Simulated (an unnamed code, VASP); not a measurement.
Two plane-wave programs on NaCl

Contents of INCAR:

```
SYSTEM = NaCl
ALGO = Normal ; EDIFF = 1E-6
ENCUT = 500 ; GGA = PE
GGA_COMPAT = .FALSE. ; ISIF = 2
ISMEAR = 0 ; LASPH = .TRUE.
LCHARG = .FALSE. ; LREAL = .FALSE.
LWAVE = .FALSE. ; NBANDS = 14
NELM = 120 ; PREC = Accurate
SIGMA = 0.1
```

The input KPOINTS:

```
k-points
0
G
  4 4 4
  0 0 0
```

Contents of POSCAR:

```
NaCl
1.0
    0.0000000000      3.4478667722      3.4478667722
    3.4478667722      0.0000000000      3.4478667722
    3.4478667722      3.4478667722      0.0000000000
Na Cl
1 1
Direct
    0.0000000000      0.0000000000      0.0000000000
    0.5000000000      0.5000000000      0.5000000000
```

Input for the unnamed code:

```yaml
crystal:
  lattice:
    - [0.0, 3.4478667722, 3.4478667722]
    - [3.4478667722, 0.0, 3.4478667722]
    - [3.4478667722, 3.4478667722, 0.0]
  atoms:
    - { symbol: Na, position: [0.0, 0.0, 0.0] }
    - { symbol: Cl, position: [0.5, 0.5, 0.5] }
basis:
  ecutwfc: 420
kpoints:
  mp_grid: { grid: [4, 4, 4] }
hamiltonian:
  xc: pbe
scf:
  occupations: { method: gaussian, width: 0.1 }
output:
  forces: true
  stress: true
  eigenvalues: true
```

Alike in both runs: task single point; functional PBE; k mesh 4 × 4 × 4; occupations gaussian, width 0.1 eV; no spin polarisation.

```csv
,VASP,unnamed code
version,VASP 6.6.1,unnamed code
potentials or method,"VASP PAW PBE potentials, release 64 (Na_pv, Cl), cutoff 500 eV","scalar-relativistic, plane waves, PAW"
valence electrons in the cell,14,16
```

The unnamed code gave:

- gap on the k mesh at the Fermi level (eV): 3.48
- least direct gap on the mesh (eV): 3.48
- pressure (GPa): -3.7

Which values does VASP return?

gap on the k mesh at the Fermi level (eV): 3.48; least direct gap on the mesh (eV): 3.48; pressure (GPa): -3.8.

VASP's potentials hold 14 valence electrons a cell and the unnamed code's 16, so a difference there can come from the potentials and not from the codes.

Time and hardware:

- unnamed code: 0.88 s of wall time on 1 thread (processor not recorded), started by `dft run input.yaml --threads 1 --pin off --max-ram 1331MiB --backend cpu --events-out ev --progress --plain --runs-dir out`.

Each run was timed once on a host shared with other jobs, which can slow it. A time includes anything else that the run computed. The unnamed code was a development build. These times show the scale of the cost.
